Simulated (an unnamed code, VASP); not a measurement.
# One calculation of Bi2S3, two programs

```
CELL_PARAMETERS angstrom
11.34500 0.00000 0.00000
0.00000 3.99400 0.00000
0.00000 0.00000 11.19300
ATOMIC_POSITIONS crystal
Bi 0.48665 0.25000 0.32507
Bi 0.01335 0.75000 0.82507
Bi 0.98665 0.25000 0.18387
Bi 0.51335 0.75000 0.67493
Bi 0.33875 0.75000 0.03200
Bi 0.16125 0.25000 0.53200
Bi 0.83875 0.75000 0.46800
Bi 0.66125 0.25000 0.96800
S 0.28446 0.25000 0.19216
S 0.21554 0.75000 0.69216
S 0.78446 0.25000 0.30784
S 0.71554 0.75000 0.80784
S 0.54977 0.75000 0.12916
S 0.95023 0.25000 0.62916
S 0.04977 0.75000 0.37084
S 0.45023 0.25000 0.87084
S 0.37796 0.75000 0.44378
S 0.12204 0.25000 0.94378
S 0.87796 0.75000 0.05622
S 0.62204 0.25000 0.55622
```

Alike in both runs: task electric field gradients; functional PBE; k mesh 3 × 7 × 3; occupations fermi-dirac, width 0.02 eV; no spin polarisation.

|  | VASP | unnamed code |
| --- | --- | --- |
| version | VASP 6.6.1 | unnamed code |
| potentials or method | VASP PAW PBE potentials, release 64 (Bi_d, S) | plane-wave PAW, scalar-relativistic |
| plane-wave cutoff (eV) | 520 | 420 |
| valence electrons in the cell | 192 | 192 |

The unnamed code gave:

| Quantity | Value |
| --- | --- |
| gap on the k mesh at the Fermi level (eV) | 1.34 |
| pressure (GPa) | 1.0 |
| traceless stress, the component that is largest in VASP (GPa) | -0.31 |
| rms of the force components (eV/Å) | 0.105 |
| size of Vzz on the site where it differs most (V/Å²) | 76.9 |

Q: What did VASP give for the same quantities?

A: gap on the k mesh at the Fermi level (eV): 1.34; pressure (GPa): 0.9; traceless stress, the component that is largest in VASP (GPa): -0.32; rms of the force components (eV/Å): 0.106; size of Vzz on the site where it differs most (V/Å²): 83.0.

Atom by atom the forces differ by 0.003 eV/Å (rms over components). One of these differences is far larger than is usual between the two programs; its cause wasn't traced.

Neither program's run includes spin-orbit coupling.

Run times:

- unnamed code: 152 s of wall time on 2 threads of an Intel Xeon at 2.5 GHz (Skylake/Cascade Lake), started by `dft run input.yaml --threads 2 --pin off --max-ram 5120MiB --backend cpu --events-out ev --progress --plain --runs-dir out`.

Each run was timed once on a host shared with other jobs, which can slow it. A run may also have computed things that aren't shown. The unnamed code was a development build.
